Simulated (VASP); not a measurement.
# Mg5SnN2 (P4/mmm) in VASP: relaxation of cell and atoms with PBE

Aim: the relaxation of cell and atoms of Mg5SnN2 with PBE.

Program: VASP 6.6.1. These are calculated values, not measurements. Logs are shortened: lines on timing, memory, paths and dates and some standing lists are left out, and cuts for length are marked.

## Step 1: The cell of the first run

Symmetry: P4/mmm, No. 123, tetragonal system. Conventional cell: a = 4.200 Å, b = 4.200 Å, c = 7.200 Å, α = 90.00°, β = 90.00°, γ = 90.00°. Mg (site symmetry 2mm) has 2 N at 2.10 Å and 7 Mg at 2.88 to 3.01 Å and 2 Sn at 3.01 Å within 3.1 Å. Within 3.1 Å of Mg (site symmetry 4/mmm) lie 2 N at 2.16 Å and 4 Sn at 2.97 Å and 8 Mg at 3.01 Å. Within 3.9 Å of Sn (site symmetry 4/mmm) lie 12 Mg at 2.97 to 3.01 Å and 8 N at 3.67 Å. N (site symmetry 4mm) has 5 Mg at 2.10 to 2.16 Å and 1 N at 2.88 Å within 2.9 Å.

## Step 2: Relaxation of cell and atoms, PBE

Input file INCAR:

```
PREC = Accurate ; ENCUT = 600
EDIFF = 1E-7 ; ISMEAR = 0
SIGMA = 0.15 ; LREAL = F
LASPH = T ; NELM = 120
ALGO = Normal ; ISIF = 3
LWAVE = F ; LCHARG = F
GGA = PE ; IBRION = 2
NSW = 36 ; EDIFFG = -0.08
GGA_COMPAT = F ; NELMIN = 4
```

Input file KPOINTS:

```
regular mesh
0
Gamma
  3 3 2
```

Input file POSCAR:

```
Mg5SnN2
1.0
    4.2000000000      0.0000000000      0.0000000000
    0.0000000000      4.2000000000      0.0000000000
    0.0000000000      0.0000000000      7.2000000000
Mg Sn N
5 1 2
Direct
    0.0000000000      0.5000000000      0.3000000000
    0.5000000000      0.0000000000      0.3000000000
    0.0000000000      0.5000000000      0.7000000000
    0.5000000000      0.0000000000      0.7000000000
    0.5000000000      0.5000000000      0.0000000000
    0.0000000000      0.0000000000      0.0000000000
    0.5000000000      0.5000000000      0.3000000000
    0.5000000000      0.5000000000      0.7000000000
```

Potentials or basis: VASP PAW PBE potentials, release 64 (Mg, Sn_d, N).

Launch:

```sh
$ cat potpaw_PBE.64/Mg/POTCAR potpaw_PBE.64/Sn_d/POTCAR potpaw_PBE.64/N/POTCAR > POTCAR
$ mpirun -np 1 vasp_std > vasp.out
```

OUTCAR:

```text
PREC = Accurate
   ENCUT = 600
   EDIFF = 1E-7
   ISMEAR = 0
   LREAL = F
   LASPH = T
   NELM = 120
   ISIF = 3
   GGA = PE
   IBRION = 2
   NSW = 36
   EDIFFG = -0.08
   NELMIN = 4

 ion  position               nearest neighbor table
   1  0.000  0.500  0.300-   7 2.10   7 2.10   3 2.88   2 2.97   2 2.97   2 2.97   2 2.97   5 3.01
                             5 3.01   6 3.01   6 3.01
   2  0.500  0.000  0.300-   7 2.10   7 2.10   4 2.88   1 2.97   1 2.97   1 2.97   1 2.97   5 3.01
                             6 3.01   6 3.01   5 3.01
   3  0.000  0.500  0.700-   8 2.10   8 2.10   1 2.88   4 2.97   4 2.97   4 2.97   4 2.97   5 3.01
                             5 3.01   6 3.01   6 3.01
   4  0.500  0.000  0.700-   8 2.10   8 2.10   2 2.88   3 2.97   3 2.97   3 2.97   3 2.97   5 3.01
                             6 3.01   6 3.01   5 3.01
   5  0.500  0.500  0.000-   7 2.16   8 2.16   6 2.97   6 2.97   6 2.97   6 2.97   3 3.01   2 3.01
                             4 3.01   4 3.01   1 3.01   3 3.01   1 3.01   2 3.01
   6  0.000  0.000  0.000-   5 2.97   5 2.97   5 2.97   5 2.97   1 3.01   1 3.01   3 3.01   2 3.01
                             2 3.01   4 3.01   3 3.01   4 3.01
   7  0.500  0.500  0.300-   1 2.10   2 2.10   2 2.10   1 2.10   5 2.16
   8  0.500  0.500  0.700-   3 2.10   4 2.10   4 2.10   3 2.10   5 2.16

  LATTYP: Found a simple tetragonal cell.
 ALAT       =     4.2000000000
 C/A-ratio  =     1.7142857143

  Lattice vectors:

 A1 = (   4.2000000000,   0.0000000000,   0.0000000000)
 A2 = (   0.0000000000,   4.2000000000,   0.0000000000)
 A3 = (   0.0000000000,   0.0000000000,   7.2000000000)

Analysis of symmetry for initial positions (statically):
=====================================================================
 Subroutine PRICEL returns:
 Original cell was already a primitive cell.

 Routine SETGRP: Setting up the symmetry group for a
 simple tetragonal supercell.

 Subroutine GETGRP returns: Found 16 space group operations
 (whereof 16 operations were pure point group operations)
 out of a pool of 16 trial point group operations.

The static configuration has the point symmetry D_4h.

Analysis of symmetry for dynamics (positions and initial velocities):
=====================================================================
 Subroutine PRICEL returns:
 Original cell was already a primitive cell.

 Routine SETGRP: Setting up the symmetry group for a
 simple tetragonal supercell.

 Subroutine GETGRP returns: Found 16 space group operations
 (whereof 16 operations were pure point group operations)
 out of a pool of 16 trial point group operations.

The dynamic configuration has the point symmetry D_4h.

 Subroutine INISYM returns: Found 16 space group operations
 (whereof 16 operations are pure point group operations),
 and found     1 'primitive' translations

----------------------------------------------------------------------------------------

                                     Primitive cell

  volume of cell :     127.0080

  direct lattice vectors                    reciprocal lattice vectors
     4.200000000  0.000000000  0.000000000     0.238095238  0.000000000  0.000000000
     0.000000000  4.200000000  0.000000000     0.000000000  0.238095238  0.000000000
     0.000000000  0.000000000  7.200000000     0.000000000  0.000000000  0.138888889

  length of vectors
     4.200000000  4.200000000  7.200000000     0.238095238  0.238095238  0.138888889

  position of ions in fractional coordinates (direct lattice)
     0.000000000  0.500000000  0.300000000
     0.500000000  0.000000000  0.300000000
     0.000000000  0.500000000  0.700000000
     0.500000000  0.000000000  0.700000000
     0.500000000  0.500000000  0.000000000
     0.000000000  0.000000000  0.000000000
     0.500000000  0.500000000  0.300000000
     0.500000000  0.500000000  0.700000000

  ion indices of the primitive-cell ions
   primitive index   ion index
                 1           1
                 2           2
                 3           3
                 4           4
                 5           5
                 6           6
                 7           7
                 8           8

----------------------------------------------------------------------------------------

 KPOINTS: regular mesh

Automatic generation of k-mesh.
 Grid dimensions read from file:
 generate k-points for:    3    3    2

 Generating k-lattice:

  Cartesian coordinates                     Fractional coordinates (reciprocal lattice)
     0.079365079  0.000000000  0.000000000     0.333333333  0.000000000  0.000000000
     0.000000000  0.079365079  0.000000000     0.000000000  0.333333333  0.000000000
     0.000000000  0.000000000  0.069444444     0.000000000  0.000000000  0.500000000

  Length of vectors
     0.079365079  0.079365079  0.069444444

  Shift w.r.t. Gamma in fractional coordinates (k-lattice)
     0.000000000  0.000000000  0.000000000

 Subroutine IBZKPT returns following result:
 ===========================================

 Found      6 irreducible k-points:

 Following reciprocal coordinates:
            Coordinates               Weight
  0.000000  0.000000  0.000000      1.000000
  0.333333  0.000000  0.000000      4.000000
  0.333333  0.333333  0.000000      4.000000
  0.000000  0.000000  0.500000      1.000000
  0.333333  0.000000  0.500000      4.000000
  0.333333  0.333333  0.500000      4.000000
   k-points           NKPTS =      6   k-points in BZ     NKDIM =      6   number of bands    NBANDS=     22
   number of dos      NEDOS =    301   number of ions     NIONS =      8
   total plane-waves  NPLWV =  77760
   dimension x,y,z NGX =    36 NGY =   36 NGZ =   60
   dimension x,y,z NGXF=    72 NGYF=   72 NGZF=  120
   ions per type =               5   1   2
   NGX,Y,Z   is equivalent  to a cutoff of  14.25, 14.25, 13.85 a.u.
   NGXF,Y,Z  is equivalent  to a cutoff of  28.50, 28.50, 27.71 a.u.
 SYSTEM =  unknown system
   PREC   = accura    normal or accurate (medium, high low for compatibility)
   ISTART =      0    job   : 0-new  1-cont  2-samecut
   ICHARG =      2    charge: 1-file 2-atom 10-const
   ISPIN  =      1    spin polarized calculation?
   LNONCOLLINEAR =      F non collinear calculations
   LSORBIT =      F    spin-orbit coupling
   LASPH  =      T    aspherical Exc in radial PAW
   ENCUT  =  600.0 eV  44.10 Ry    6.64 a.u.   8.39  8.39 14.38*2*pi/ulx,y,z
   NELM   =    120;   NELMIN=  4; NELMDL= -5     # of ELM steps
   EDIFF  = 0.1E-06   stopping-criterion for ELM
   LREAL  =      F    real-space projection
   EDIFFG = -.8E-01   stopping-criterion for IOM
   NSW    =     36    number of steps for IOM
   IBRION =      2    ionic relax: 0-MD 1-quasi-New 2-CG
   NFREE  =      1    steps in history (QN), initial steepest desc. (CG)
   ISIF   =      3    stress and relaxation
   ISYM   =      2    0-nonsym 1-usesym 2-fastsym
   POTIM  = 0.5000    time-step for ionic-motion
   TEBEG  =    0.0;   TEEND  =   0.0 temperature during run
   PSTRESS=    0.0 pullay stress
   NELECT =      34.0000    total number of electrons
   NUPDOWN=      -1.0000    fix difference up-down
   EMIN   =  10.00;   EMAX   =-10.00  energy-range for DOS
   EFERMI =   0.00;   METHOD = LEGACY
   ISMEAR =     0;   SIGMA  =   0.15  broadening in eV -4-tet -1-fermi 0-gaus
   EFERMI_NEDOS =   21; number of points for ismear=-14 and -15
   IALGO  =     38    algorithm
   IMIX   =      4    mixing-type and parameters
     AMIX     =   0.40;   BMIX     =  1.00
     AMIX_MAG =   1.60;   BMIX_MAG =  1.00
  volume/ion in A,a.u.               =      15.88       107.14
  Fermi-wavevector in a.u.,A,eV,Ry     =   1.055093  1.993837 15.146297  1.113221
  Thomas-Fermi vector in A             =   2.190278
   LORBIT       =      0    0 simple, 1 ext, 2 COOP (PROOUT), +10 PAW based schemes
   GGA     = PE    functional components
   LHFCALC =     F    Hartree Fock is set to
   AEXX    =    0.0000 exact exchange contribution
   IVDW    =     0    specifies the selected vdW correction
   LEPSILON=     F    determine dielectric tensor
   LRPA    =     F    only Hartree local field effects (RPA)
 conjugate gradient relaxation of ions
 non-spin polarized calculation
 Gauss-broadening in eV      SIGMA  =   0.15
  energy-cutoff  :      600.00
  volume of cell :      127.01
 maximum number of plane-waves:      4249
 NGX is ok and might be reduce to    36

--------------------------------------- Ionic step        1  -------------------------------------------

 number of electron      34.0000000 magnetization

 Free energy of the ion-electron system (eV)
  ---------------------------------------------------
  ext. energy  EPLUGINS =         0.00000000
  ---------------------------------------------------
  free energy    TOTEN  =       -29.22814050 eV

  energy without entropy =      -29.15496170  energy(sigma->0) =      -29.19155110

------------------------ aborting loop because EDIFF is reached ----------------------------------------

  FORCE on cell =-STRESS in cart. coord.  units (eV):
  Direction    XX          YY          ZZ          XY          YZ          ZX
  --------------------------------------------------------------------------------------
  -------------------------------------------------------------------------------------
  Total        2.0793276      2.0793276      9.9139494      0.0000000     -0.0000000      0.0000000
  in kB       26.2302500     26.2302500    125.0622396      0.0000000     -0.0000000      0.0000000
  external PRESSURE =      59.1742465 kB  Pullay stress =       0.0000000 kB
[... 27 lines left out ...]
  energy  without entropy=      -29.1549617038  energy(sigma->0) =      -29.19155110

--------------------------------------- Ionic step        2  -------------------------------------------

 number of electron      34.0000010 magnetization

 E-fermi :   4.4993     XC(G=0):  -9.4611

 val. band max:        4.4875891942   @ k =   0.3333   0.0000   0.5000
 cond. band min:       4.5374644306   @ k =   0.0000   0.0000   0.0000
 fundamental gap:      0.0498752364
 Fermi energy:         4.4992668030

 k-point     1 :       0.0000    0.0000    0.0000
  band No.  band energies     occupation
      1     -16.9400      2.00000
      2     -16.9333      2.00000
      3     -16.8856      2.00000
      4     -16.8856      2.00000
      5     -16.8678      2.00000
      6      -9.2451      2.00000
[... 430 lines left out ...]
  energy  without entropy=      -30.1498067847  energy(sigma->0) =      -30.16278657

--------------------------------------- Ionic step        9  -------------------------------------------

 number of electron      33.9999988 magnetization

 Free energy of the ion-electron system (eV)
  ---------------------------------------------------
  ext. energy  EPLUGINS =         0.00000000
  ---------------------------------------------------
  free energy    TOTEN  =       -30.17936414 eV

  energy without entropy =      -30.15407750  energy(sigma->0) =      -30.16672082

 E-fermi :   4.1330     XC(G=0):  -9.2832

 val. band max:        4.0670376986   @ k =   0.3333   0.0000   0.0000
 cond. band min:       4.2991940780   @ k =   0.3333   0.3333   0.5000
 fundamental gap:      0.2321563794
 Fermi energy:         4.1330378108

 k-point     1 :       0.0000    0.0000    0.0000
  band No.  band energies     occupation
      1     -17.3517      2.00000
      2     -17.3347      2.00000
      3     -17.2556      2.00000
      4     -17.2556      2.00000
      5     -17.2396      2.00000
      6      -9.6093      2.00000
[... 174 lines left out ...]
  FREE ENERGIE OF THE ION-ELECTRON SYSTEM (eV)
  ---------------------------------------------------
  free  energy   TOTEN  =       -30.1793641399 eV

  energy  without entropy=      -30.1540775019  energy(sigma->0) =      -30.16672082

 reached required accuracy - stopping structural energy minimisation
```

Wall time 5.4 min (1 thread of Intel Xeon 8481C, shared host); peak memory 0.28 GiB.

Results:

- Free energy: -30.1794 eV
- Relaxed volume: 17.90 Å³/atom
- Relaxed cell: a = 4.166 Å, b = 4.166 Å, c = 8.248 Å, α = 90.00°, β = 90.00°, γ = 90.00°
- Space group after relaxing (to 0.1 Å): P4/mmm (No. 123)
- Energy gained by relaxing: 118.9 meV/atom
- Ionic steps: 9
- Pressure after relaxing: 0.1 GPa
- Largest force after relaxing: 0.072 eV/Å
- Band gap on the k mesh: zero (bands 17 and 18 overlap by 1.11 eV)

Forces on the atoms (eV/Å):
```
Mg   0.000  0.000 -0.072
Mg   0.000  0.000 -0.072
Mg   0.000  0.000  0.072
Mg   0.000  0.000  0.072
Mg   0.000  0.000  0.000
Sn   0.000  0.000  0.000
N    0.000  0.000  0.012
N    0.000  0.000 -0.012
```

The path:
```
step  energy change (eV)  largest force (eV/Å)  pressure (GPa)  volume (Å³)
   1              0.0000                1.1204            5.92       127.01
   2             -0.5093                0.9882            0.03       138.00
   3             -0.5810                0.8597           -4.65       151.76
   4             -0.6125                0.9047           -3.28       146.96
   5             -0.8666                0.6600           -0.85       143.94
   6             -0.8937                0.5277            0.37       142.67
   7             -0.9355                0.2754            0.01       143.29
   8             -0.9476                0.1072           -0.20       143.81
   9             -0.9512                0.0718            0.11       143.16
```

Final structure:
```xyz
8
Lattice="4.1661 0.0000 0.0000 0.0000 4.1661 0.0000 0.0000 0.0000 8.2484" Properties=species:S:1:pos:R:3 pbc="T T T"
Mg    4.1661    2.0830    2.4534
Mg    2.0830    4.1661    2.4534
Mg    0.0000    2.0830    5.7950
Mg    2.0830    0.0000    5.7950
Mg    2.0830    2.0830    8.2484
Sn    0.0000    4.1661    8.2484
N     2.0830    2.0830    2.1681
N     2.0830    2.0830    6.0803
```

Caveat: the k points lie up to 0.50 Å⁻¹ apart in the final cell, too coarse for converged energies and pressures of a metal; spin-orbit coupling is left out, which moves the levels of the heavy elements; the relaxation stopped at a loose force limit of 0.08 eV/Å, so its end isn't a converged minimum.

The gap in the log of VASP goes by the Fermi energy; the results here count the filled bands.